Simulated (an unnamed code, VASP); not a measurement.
One calculation of InSe2, two programs

INCAR

```
SYSTEM = InSe2
PREC     = Accurate       ! precision mode
ENCUT    = 500            ! plane-wave cutoff, eV
EDIFF    = 1E-6           ! SCF threshold, eV
ISMEAR   = 0              ! smearing method
SIGMA    = 0.15           ! smearing width, eV
LREAL    = .False.        ! projectors in reciprocal space
LASPH    = .True.         ! aspherical terms in the spheres
NELM     = 120            ! most SCF steps
ALGO     = Normal         ! electronic algorithm
ISIF     = 2              ! what is computed and relaxed
LWAVE    = .False.        ! write WAVECAR
LCHARG   = .False.        ! write CHGCAR
GGA      = PE             ! functional
NBANDS   = 34             ! bands
GGA_COMPAT= .False.
```

The input KPOINTS:

```
Automatic mesh
0
Gamma
  12 12 6
  0 0 0
```

File POSCAR:

```
InSe2
1.0
    3.8512845255      0.0000000000      0.0000000000
    0.0000000000      3.8512845255      0.0000000000
    0.0000000000      0.0000000000      8.6445932460
In Se
2 4
Direct
    0.0000000000      0.5000000000      0.7035891433
    0.5000000000      0.0000000000      0.2964108567
    0.0000000000      0.5000000000      0.3657763741
    0.5000000000      0.0000000000      0.6342236259
    0.0000000000      0.0000000000      0.0000000000
    0.5000000000      0.5000000000      0.0000000000
```

Input for the unnamed code:

```yaml
crystal:
  lattice:
    - [3.8512845255, 0.0, 0.0]
    - [0.0, 3.8512845255, 0.0]
    - [0.0, 0.0, 8.644593246]
  atoms:
    - { symbol: In, position: [0.0, 0.5, 0.7035891433] }
    - { symbol: In, position: [0.5, 0.0, 0.2964108567] }
    - { symbol: Se, position: [0.0, 0.5, 0.3657763741] }
    - { symbol: Se, position: [0.5, 0.0, 0.6342236259] }
    - { symbol: Se, position: [0.0, 0.0, 0.0] }
    - { symbol: Se, position: [0.5, 0.5, 0.0] }
basis:
  ecutwfc: 420
kpoints:
  mp_grid: { grid: [12, 12, 6] }
hamiltonian:
  xc: pbe
  pseudopotentials: { kind: paw, paw: { folder: soft_1 } }
scf:
  occupations: { method: gaussian, width: 0.15 }
output:
  forces: true
  stress: true
  eigenvalues: true
```

Alike in both runs: task single point; functional PBE; k mesh 12 × 12 × 6; occupations gaussian, width 0.15 eV; no spin polarisation.

|  | VASP | unnamed code |
| --- | --- | --- |
| version | VASP 6.6.1 | unnamed code |
| potentials or method | VASP PAW PBE potentials, release 64 (In_d, Se) | scalar-relativistic, plane waves, PAW |
| plane-wave cutoff (eV) | 500 | 420 |
| valence electrons in the cell | 50 | 90 |

```tsv
	VASP	unnamed code	unnamed code less VASP
gap on the k mesh at the Fermi level (eV)	none	none	-
pressure (GPa)	7.1	7.0	-0.07
traceless stress, the component that is largest in VASP (GPa)	2.59	2.61	+0.015
rms of the force components (eV/Å)	0.041	0.041	+0.0004
```

Atom by atom the forces differ by 0.000 eV/Å (rms over components). A gap of «none» marks a metal or a gap that the smearing closes. VASP's potentials hold 50 valence electrons a cell and the unnamed code's 90, so a difference there can come from the potentials and not from the codes.

Run times:

- unnamed code: 6.8 s of wall time on 4 threads of an Intel Xeon 6975P-C (Granite Rapids), started by `dft run input.yaml --threads 4 --pin off --max-ram 8192MiB --backend cpu --events-out ev --progress --plain --runs-dir out`.

Each run was timed once on a host shared with other jobs, which can slow it. A run may also have computed things that aren't shown. The unnamed code was a development build.
